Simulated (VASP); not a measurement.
Here is a VASP 6.6.1 calculation.

INCAR

```
  PREC = Accurate
  ENCUT = 520
  EDIFF = 1E-6
  ISMEAR = 0
  SIGMA = 0.02
  LREAL = F
  LASPH = T
  NELM = 80
  ALGO = Normal
  ISIF = 2
  LWAVE = F
  LCHARG = F
  GGA = PE
  NBANDS = 13
```

KPOINTS

```
Automatic mesh
0
Gamma
  8 8 8
```

File POSCAR:

```
MgH2
1.0
   -1.8873232719      1.8873232719      4.6726329400
    1.8873232719     -1.8873232719      4.6726329400
    1.8873232719      1.8873232719     -4.6726329400
Mg H
2 4
Direct
    0.0000000000      0.0000000000      0.0000000000
    0.7500000000      0.2500000000      0.5000000000
    0.7887635068      0.7887635068      0.0000000000
    0.9612364932      0.4612364932      0.5000000000
    0.5387635068      0.0387635068      0.5000000000
    0.2112364932      0.2112364932      0.0000000000
```

Potentials or basis: VASP PAW PBE potentials, release 64 (Mg, H).

The run is started by

```sh
$ cat potpaw_PBE.64/Mg/POTCAR potpaw_PBE.64/H/POTCAR > POTCAR
$ mpirun -np 1 vasp_std > vasp.out
```

Problem. What does it give for the pressure?

Solution. 1.1 GPa.

Problem. What does it give for the band gap on the k mesh?

Solution. 3.59 eV (least direct gap 4.76 eV).

Stress tensor (GPa, compression positive):
```
1.16 0.00 0.00
0.00 1.16 0.00
0.00 0.00 1.07
```

A k mesh can miss the band edges.

Cost: the PBE single point behind this (6 atoms in its input) took 62 s of wall time on one MPI rank of Intel Xeon 6975P-C (Granite Rapids). The host was shared with other jobs.
